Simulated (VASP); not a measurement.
Input of a VASP 6.6.1 run:

File INCAR:

```
SYSTEM = WSeS
PREC = Accurate ; ENCUT = 400
EDIFF = 1E-6 ; ISMEAR = 0
SIGMA = 0.02 ; LREAL = .False.
LASPH = .True. ; NELM = 120
ALGO = Normal ; ISIF = 2
LWAVE = .False. ; LCHARG = .False.
LDIPOL = .True. ; IDIPOL = 3
DIPOL = 0.5 0.5 0.500 ; GGA = PE
IVDW = 12 ; NBANDS = 20
GGA_COMPAT = .False. ; NELMDL = -8
```

File KPOINTS:

```
regular mesh
0
Gamma
  12 12 1
  0 0 0
```

Contents of POSCAR:

```
WSeS
1.0
    3.3070000000      0.0000000000      0.0000000000
   -1.6535000000      2.8639460103      0.0000000000
    0.0000000000      0.0000000000     32.0000000000
W S Se
1 1 1
Direct
    0.0000000000      0.0000000000      0.5018326433
    0.3333333333      0.6666666667      0.5500367988
    0.3333333333      0.6666666667      0.4481305488
```

Potentials or basis: VASP PAW PBE potentials, release 64 (W_sv, S, Se).

Launch:

```bash
$ cat potpaw_PBE.64/W_sv/POTCAR potpaw_PBE.64/S/POTCAR potpaw_PBE.64/Se/POTCAR > POTCAR
$ mpirun -np 1 vasp_std > vasp.out
```

Question: Estimate the dispersion energy per atom.

Answer: -0.306 eV.

Question: What does it give for the largest force?

Answer: 0.528 eV/Å.

Question: Predict the band gap on the k mesh.

Answer: 1.52 eV (least direct gap 1.54 eV).

Forces on the atoms (eV/Å):
```
W    0.000  0.000  0.037
S    0.000  0.000 -0.528
Se   0.000  0.000  0.491
```

Caveat: spin-orbit coupling is left out, which moves the levels of the heavy elements.

Run time: the PBE+D3(BJ) single point behind this (3 atoms in its input) took 3.7 min of wall time on one MPI rank of Intel Xeon 8481C. The host was shared with other jobs, which can slow a run.
